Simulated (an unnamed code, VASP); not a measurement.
**Two plane-wave programs on MoS2**

```
CELL_PARAMETERS angstrom
3.35920 0.00000 0.00000
-1.67960 2.90915 0.00000
0.00000 0.00000 12.05045
ATOMIC_POSITIONS crystal
Mo 0.33333 0.66667 0.25000
Mo 0.66667 0.33333 0.75000
S 0.33333 0.66667 0.62599
S 0.66667 0.33333 0.12599
S 0.33333 0.66667 0.87401
S 0.66667 0.33333 0.37401
```

Alike in both runs: task single point; functional PBEsol; k mesh 12 × 12 × 4; no spin polarisation.

|  | VASP | unnamed code |
| --- | --- | --- |
| version | VASP 6.6.1 | unnamed code |
| potentials or method | VASP PAW PBE potentials, release 64 (Mo_sv, S) | scalar-relativistic, plane waves, PAW |
| plane-wave cutoff (eV) | 520 | 420 |
| occupations | methfessel-paxton of order 1, width 0.2 eV | cold, width 0.2 eV |
| valence electrons in the cell | 52 | 52 |

The unnamed code gave:

- gap on the k mesh at the Fermi level (eV): none
- pressure (GPa): -10.4
- traceless stress, the component that is largest in VASP (GPa): 10.08
- rms of the force components (eV/Å): 0.039

Question: What did VASP give for the same quantities?

Answer: gap on the k mesh at the Fermi level (eV): none; pressure (GPa): -10.4; traceless stress, the component that is largest in VASP (GPa): 10.12; rms of the force components (eV/Å): 0.036.

VASP's potentials were made for PBE, not for PBEsol. Atom by atom the forces differ by 0.003 eV/Å (rms over components). A gap of «none» marks a metal or a gap that the smearing closes.

How long it took:

|  | VASP | unnamed code |
| --- | --- | --- |
| wall time | not given | 4.6 s |
| run on | 1 core | 2 threads |
| processor | AMD EPYC 7R13 (Zen 3) | AMD EPYC 7R43 (Zen 3) |
| launch command | `mpirun -np 1 vasp_std > vasp.out` | `dft run input.yaml --threads 2 --pin off --max-ram 4096MiB --backend cpu --events-out ev --progress --plain --runs-dir out` |

Each run was timed once on a shared host, so it is rough. A time includes anything else that the run computed. The unnamed code was a development build. These times show the scale of the cost.
